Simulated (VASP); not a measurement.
AlN:

```
Al N
1.0
     3.08862    0.00000   -0.30886
    -1.54431    2.67482    0.15443
    -0.49436    0.00000    5.14133
Al N
2 2
Direct
  0.33333 0.66667 0.00152
  0.66667 0.33333 0.50152
  0.33333 0.66667 0.38348
  0.66667 0.33333 0.88348
```

This cell differs from its parent crystal: engineering shear strain xz -0.2000, normal strain along z +0.0400.

```yaml
Program: VASP 6.6.1
Task: relaxation of the atoms
Functional: LDA
Potentials_or_basis: VASP PAW LDA potentials, release 64 (Al, N)
Cutoff: 520 eV
k_mesh: 9 × 9 × 6
Occupations: gaussian, width 0.05 eV
Spin: no spin polarisation
```

At the start: pressure -3.7 GPa; volume 10.52 Å³/atom.

Problem. Where does the relaxation end?

Solution. Over 9 steps the energy falls by 28.4 meV/atom at a fixed cell; space group Cc (No. 9, to 0.1 Å) before and after.

Step by step:
| step | energy change (eV) | largest force (eV/Å) | pressure (GPa) |
| --- | --- | --- | --- |
| 1 | 0.0000 | 1.4187 | -3.71 |
| 2 | -0.0732 | 0.7667 | -6.97 |
| 3 | -0.1068 | 0.3046 | -6.23 |
| 4 | -0.1125 | 0.0912 | -6.58 |
| 5 | -0.1126 | 0.0624 | -6.55 |
| 6 | -0.1130 | 0.0441 | -6.52 |
| 7 | -0.1134 | 0.0540 | -6.46 |
| 8 | -0.1137 | 0.0265 | -6.50 |
| 9 | -0.1137 | 0.0093 | -6.53 |

Final structure:
```
Al N
1.0
     3.08862    0.00000   -0.30886
    -1.54431    2.67482    0.15443
    -0.49436    0.00000    5.14133
Al N
2 2
Cartesian
  0.0335 1.7790 0.0330
  1.3307 0.8958 2.4492
  -0.2239 1.8104 1.9464
  1.0733 0.8645 4.3627
```

Caveat: the cell differs from its parent crystal (engineering shear strain xz -0.2000, normal strain along z +0.0400).

The LDA relaxation behind this (4 atoms in its input) took 82 s of wall time on one MPI rank of Intel Xeon 6975P-C (Granite Rapids). The command was `mpirun -np 1 vasp_std > vasp.out`. The host was shared with other jobs, which can slow a run.
